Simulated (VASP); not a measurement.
# AlCo (Pm-3m) in VASP: single point with PBE

Aim: the single point of AlCo with PBE.

Program: VASP 6.6.1. These are calculated values, not measurements. Logs are shortened: lines on timing, memory, paths and dates and some standing lists are left out, and cuts for length are marked.

## 1. The cell of the first run

The structure is cubic, space group Pm-3m (No. 221). Conventional cell: a = 2.852 Å, b = 2.852 Å, c = 2.852 Å, α = 90.00°, β = 90.00°, γ = 90.00°. Co (site symmetry m-3m) has 8 Al at 2.47 Å and 6 Co at 2.85 Å within 3.3 Å. Within 3.3 Å of Al (site symmetry m-3m) lie 8 Co at 2.47 Å and 6 Al at 2.85 Å.

## 2. Single point, PBE

File INCAR:

```
ALGO = Normal
EDIFF = 1E-6
ENCUT = 600
GGA = PE
GGA_COMPAT = F
ISIF = 2
ISMEAR = 0
LASPH = T
LCHARG = F
LREAL = F
LWAVE = F
NBANDS = 13
NELM = 120
PREC = Accurate
SIGMA = 0.1
```

File KPOINTS:

```
k-points
0
Gamma
  14 14 14
```

File POSCAR:

```
AlCo
1.0
    2.8517131177      0.0000000000      0.0000000000
    0.0000000000      2.8517131177      0.0000000000
    0.0000000000      0.0000000000      2.8517131177
Co Al
1 1
Direct
    0.0000000000      0.0000000000      0.0000000000
    0.5000000000      0.5000000000      0.5000000000
```

Potentials or basis: VASP PAW PBE potentials, release 64 (Co, Al).

Launch:

```bash
$ cat potpaw_PBE.64/Co/POTCAR potpaw_PBE.64/Al/POTCAR > POTCAR
$ mpirun -np 1 vasp_std > vasp.out
```

OUTCAR:

```text
EDIFF = 1E-6
   ENCUT = 600
   GGA = PE
   ISIF = 2
   ISMEAR = 0
   LASPH = T
   LREAL = F
   NELM = 120
   PREC = Accurate

 ion  position               nearest neighbor table
   1  0.000  0.000  0.000-   2 2.47   2 2.47   2 2.47   2 2.47   2 2.47   2 2.47   2 2.47   2 2.47

   2  0.500  0.500  0.500-   1 2.47   1 2.47   1 2.47   1 2.47   1 2.47   1 2.47   1 2.47   1 2.47

  LATTYP: Found a simple cubic cell.
 ALAT       =     2.8517131177

  Lattice vectors:

 A1 = (   2.8517131177,   0.0000000000,   0.0000000000)
 A2 = (   0.0000000000,   2.8517131177,   0.0000000000)
 A3 = (   0.0000000000,   0.0000000000,   2.8517131177)

Analysis of symmetry for initial positions (statically):
=====================================================================
 Subroutine PRICEL returns:
 Original cell was already a primitive cell.

 Routine SETGRP: Setting up the symmetry group for a
 simple cubic supercell.

 Subroutine GETGRP returns: Found 48 space group operations
 (whereof 48 operations were pure point group operations)
 out of a pool of 48 trial point group operations.

The static configuration has the point symmetry O_h .

Analysis of symmetry for dynamics (positions and initial velocities):
=====================================================================
 Subroutine PRICEL returns:
 Original cell was already a primitive cell.

 Routine SETGRP: Setting up the symmetry group for a
 simple cubic supercell.

 Subroutine GETGRP returns: Found 48 space group operations
 (whereof 48 operations were pure point group operations)
 out of a pool of 48 trial point group operations.

The dynamic configuration has the point symmetry O_h .

 Subroutine INISYM returns: Found 48 space group operations
 (whereof 48 operations are pure point group operations),
 and found     1 'primitive' translations

----------------------------------------------------------------------------------------

                                     Primitive cell

  volume of cell :      23.1909

  direct lattice vectors                    reciprocal lattice vectors
     2.851713118  0.000000000  0.000000000     0.350666410  0.000000000  0.000000000
     0.000000000  2.851713118  0.000000000     0.000000000  0.350666410  0.000000000
     0.000000000  0.000000000  2.851713118     0.000000000  0.000000000  0.350666410

  length of vectors
     2.851713118  2.851713118  2.851713118     0.350666410  0.350666410  0.350666410

  position of ions in fractional coordinates (direct lattice)
     0.000000000  0.000000000  0.000000000
     0.500000000  0.500000000  0.500000000

  ion indices of the primitive-cell ions
   primitive index   ion index
                 1           1
                 2           2

----------------------------------------------------------------------------------------

 KPOINTS: k-points

Automatic generation of k-mesh.
 Grid dimensions read from file:
 generate k-points for:   14   14   14

 Generating k-lattice:

  Cartesian coordinates                     Fractional coordinates (reciprocal lattice)
     0.025047601  0.000000000  0.000000000     0.071428571  0.000000000  0.000000000
     0.000000000  0.025047601  0.000000000     0.000000000  0.071428571  0.000000000
     0.000000000  0.000000000  0.025047601     0.000000000  0.000000000  0.071428571

  Length of vectors
     0.025047601  0.025047601  0.025047601

  Shift w.r.t. Gamma in fractional coordinates (k-lattice)
     0.000000000  0.000000000  0.000000000

 Subroutine IBZKPT returns following result:
 ===========================================

 Found    120 irreducible k-points:

 Following reciprocal coordinates:
            Coordinates               Weight
  0.000000  0.000000  0.000000      1.000000
  0.071429  0.000000  0.000000      6.000000
  0.142857  0.000000  0.000000      6.000000
  0.214286  0.000000  0.000000      6.000000
  0.285714  0.000000  0.000000      6.000000
  0.357143  0.000000  0.000000      6.000000
[... 16 lines left out ...]
  0.285714  0.214286  0.000000     24.000000
  0.357143  0.214286  0.000000     24.000000
 [... further k-points ...]
   k-points           NKPTS =    120   k-points in BZ     NKDIM =    120   number of bands    NBANDS=     13
   number of dos      NEDOS =    301   number of ions     NIONS =      2
   total plane-waves  NPLWV =  13824
   dimension x,y,z NGX =    24 NGY =   24 NGZ =   24
   dimension x,y,z NGXF=    48 NGYF=   48 NGZF=   48
   ions per type =               1   1
   NGX,Y,Z   is equivalent  to a cutoff of  13.99, 13.99, 13.99 a.u.
   NGXF,Y,Z  is equivalent  to a cutoff of  27.98, 27.98, 27.98 a.u.
 SYSTEM =  unknown system
   PREC   = accura    normal or accurate (medium, high low for compatibility)
   ISTART =      0    job   : 0-new  1-cont  2-samecut
   ICHARG =      2    charge: 1-file 2-atom 10-const
   ISPIN  =      1    spin polarized calculation?
   LNONCOLLINEAR =      F non collinear calculations
   LSORBIT =      F    spin-orbit coupling
   LASPH  =      T    aspherical Exc in radial PAW
   ENCUT  =  600.0 eV  44.10 Ry    6.64 a.u.   5.70  5.70  5.70*2*pi/ulx,y,z
   NELM   =    120;   NELMIN=  2; NELMDL= -5     # of ELM steps
   EDIFF  = 0.1E-05   stopping-criterion for ELM
   LREAL  =      F    real-space projection
   EDIFFG = 0.1E-04   stopping-criterion for IOM
   NSW    =      0    number of steps for IOM
   IBRION =     -1    ionic relax: 0-MD 1-quasi-New 2-CG
   NFREE  =      0    steps in history (QN), initial steepest desc. (CG)
   ISIF   =      2    stress and relaxation
   ISYM   =      2    0-nonsym 1-usesym 2-fastsym
   POTIM  = 0.5000    time-step for ionic-motion
   TEBEG  =    0.0;   TEEND  =   0.0 temperature during run
   PSTRESS=    0.0 pullay stress
   NELECT =      12.0000    total number of electrons
   NUPDOWN=      -1.0000    fix difference up-down
   EMIN   =  10.00;   EMAX   =-10.00  energy-range for DOS
   EFERMI =   0.00;   METHOD = LEGACY
   ISMEAR =     0;   SIGMA  =   0.10  broadening in eV -4-tet -1-fermi 0-gaus
   EFERMI_NEDOS =   21; number of points for ismear=-14 and -15
   IALGO  =     38    algorithm
   IMIX   =      4    mixing-type and parameters
     AMIX     =   0.40;   BMIX     =  1.00
     AMIX_MAG =   1.60;   BMIX_MAG =  1.00
  volume/ion in A,a.u.               =      11.60        78.25
  Fermi-wavevector in a.u.,A,eV,Ry     =   1.314305  2.483676 23.502663  1.727397
  Thomas-Fermi vector in A             =   2.444567
   LORBIT       =      0    0 simple, 1 ext, 2 COOP (PROOUT), +10 PAW based schemes
   GGA     = PE    functional components
   LHFCALC =     F    Hartree Fock is set to
   AEXX    =    0.0000 exact exchange contribution
   IVDW    =     0    specifies the selected vdW correction
   LEPSILON=     F    determine dielectric tensor
   LRPA    =     F    only Hartree local field effects (RPA)
 non-spin polarized calculation
 Gauss-broadening in eV      SIGMA  =   0.10
  energy-cutoff  :      600.00
  volume of cell :       23.19
 maximum number of plane-waves:       804
 NGX is ok and might be reduce to    24

 number of electron      11.9999996 magnetization

 Free energy of the ion-electron system (eV)
  ---------------------------------------------------
  ext. energy  EPLUGINS =         0.00000000
  ---------------------------------------------------
  free energy    TOTEN  =       -11.99099003 eV

  energy without entropy =      -11.98744183  energy(sigma->0) =      -11.98921593

 E-fermi :  10.5623     XC(G=0): -12.2563

 val. band max:       10.5568339282   @ k =   0.5000   0.3571   0.0714
 cond. band min:      10.6305891020   @ k =   0.5000   0.2857   0.0000
 fundamental gap:      0.0737551737
 Fermi energy:        10.5622526540

 k-point     1 :       0.0000    0.0000    0.0000
  band No.  band energies     occupation
      1      -0.5119      2.00000
      2       7.5993      2.00000
      3       7.5993      2.00000
      4       9.7093      2.00000
      5       9.7093      2.00000
      6       9.7093      2.00000
      7      16.5064      0.00000
      8      16.5064      0.00000
      9      16.5064      0.00000
     10      19.2769      0.00000
     11      19.2769      0.00000
     12      25.6681      0.00000
     13      32.1466      0.00000

 k-point     2 :       0.0714    0.0000    0.0000
  band No.  band energies     occupation
      1      -0.4153      2.00000
      2       7.5897      2.00000
      3       7.6261      2.00000
      4       9.6572      2.00000
      5       9.6572      2.00000
      6       9.7147      2.00000
      7      15.5846      0.00000
      8      16.6415      0.00000
      9      16.6415      0.00000
     10      19.2646      0.00000
     11      20.1272      0.00000
     12      25.9823      0.00000
     13      31.0568      0.00000

 k-point     3 :       0.1429    0.0000    0.0000
  band No.  band energies     occupation
      1      -0.1271      2.00000
      2       7.5328      2.00000
      3       7.7023      2.00000
      4       9.5179      2.00000
      5       9.5179      2.00000
      6       9.7300      2.00000
      7      14.0501      0.00000
      8      17.0308      0.00000
      9      17.0308      0.00000
     10      19.2284      0.00000
     11      21.4176      0.00000
     12      26.9714      0.00000
     13      29.3292      0.00000

 k-point     4 :       0.2143    0.0000    0.0000
  band No.  band energies     occupation
      1       0.3477      2.00000
      2       7.3373      2.00000
      3       7.8156      2.00000
      4       9.3310      2.00000
      5       9.3310      2.00000
      6       9.7521      2.00000
      7      12.6393      0.00000
      8      17.6369      0.00000
      9      17.6369      0.00000
     10      19.1709      0.00000
     11      22.4765      0.00000
     12      27.6009      0.00000
     13      27.6009      0.00000

 k-point     5 :       0.2857    0.0000    0.0000
  band No.  band energies     occupation
      1       1.0001      2.00000
      2       6.8606      2.00000
      3       7.9459      2.00000
      4       9.1399      2.00000
      5       9.1399      2.00000
      6       9.7768      2.00000
      7      11.6018      0.00000
      8      18.4193      0.00000
      9      18.4193      0.00000
     10      19.0988      0.00000
     11      23.3365      0.00000
     12      25.9629      0.00000
     13      25.9629      0.00000
[... 257 lines left out ...]
 k-point    22 :       0.2143    0.2143    0.0000
  band No.  band energies     occupation
      1       1.1780      2.00000
      2       7.6355      2.00000
      3       7.6438      2.00000
      4       8.8994      2.00000
      5       9.3386      2.00000
      6       9.4528      2.00000
      7      12.7765      0.00000
      8      14.1892      0.00000
      9      18.7083      0.00000
     10      20.4177      0.00000
     11      23.5923      0.00000
     12      25.7133      0.00000
     13      27.9350      0.00000

 k-point    23 :       0.2857    0.2143    0.0000
  band No.  band energies     occupation
      1       1.8043      2.00000
      2       7.2213      2.00000
      3       7.8355      2.00000
      4       8.7819      2.00000
      5       9.1993      2.00000
      6       9.4452      2.00000
      7      11.9420      0.00000
      8      14.3921      0.00000
      9      19.4550      0.00000
     10      19.9192      0.00000
     11      22.8255      0.00000
     12      26.5103      0.00000
     13      26.9349      0.00000

 k-point    24 :       0.3571    0.2143    0.0000
  band No.  band energies     occupation
      1       2.5815      2.00000
      2       6.4995      2.00000
      3       8.0422      2.00000
      4       8.7136      2.00000
      5       9.0524      2.00000
      6       9.4699      2.00000
      7      11.2070      0.00000
      8      15.0058      0.00000
      9      18.9394      0.00000
     10      20.3428      0.00000
     11      22.6724      0.00000
     12      25.0561      0.00000
     13      27.3384      0.00000

 [... further k-points ...]

------------------------ aborting loop because EDIFF is reached ----------------------------------------

  FORCE on cell =-STRESS in cart. coord.  units (eV):
  Direction    XX          YY          ZZ          XY          YZ          ZX
  --------------------------------------------------------------------------------------
  -------------------------------------------------------------------------------------
  Total       -0.0032065     -0.0032065     -0.0032065     -0.0000000      0.0000000     -0.0000000
  in kB       -0.2215247     -0.2215247     -0.2215247     -0.0000000      0.0000000     -0.0000000
  external PRESSURE =      -0.2215247 kB  Pullay stress =       0.0000000 kB

 VOLUME and BASIS-vectors are now :
 -----------------------------------------------------------------------------
  energy-cutoff  :      600.00
  volume of cell :       23.19
      direct lattice vectors                 reciprocal lattice vectors
     2.851713118  0.000000000  0.000000000     0.350666410  0.000000000  0.000000000
     0.000000000  2.851713118  0.000000000     0.000000000  0.350666410  0.000000000
     0.000000000  0.000000000  2.851713118     0.000000000  0.000000000  0.350666410

 POSITION                                       TOTAL-FORCE (eV/Angst)
 -----------------------------------------------------------------------------------
      0.00000      0.00000      0.00000         0.000000      0.000000      0.000000
      1.42586      1.42586      1.42586         0.000000      0.000000      0.000000
 -----------------------------------------------------------------------------------
    total drift:                                0.000000      0.000000      0.000000

  FREE ENERGIE OF THE ION-ELECTRON SYSTEM (eV)
  ---------------------------------------------------
  free  energy   TOTEN  =       -11.9909900292 eV

  energy  without entropy=      -11.9874418322  energy(sigma->0) =      -11.98921593
```

Run time: 24 s. Hardware: 1 thread of Intel Xeon 8481C, shared host; peak memory 0.17 GiB.

Results:

```yaml
Free_energy: -11.9910 eV
Pressure: 0.0 GPa
Band_gap_on_the_k_mesh: zero (bands 6 and 7 overlap by 2.63 eV)
```

Caveat: the run has no spin polarisation. Spin polarisation is off, so any magnetic state and its effect on volume and gap are missing.

The gap in the log of VASP goes by the Fermi energy; the results here count the filled bands.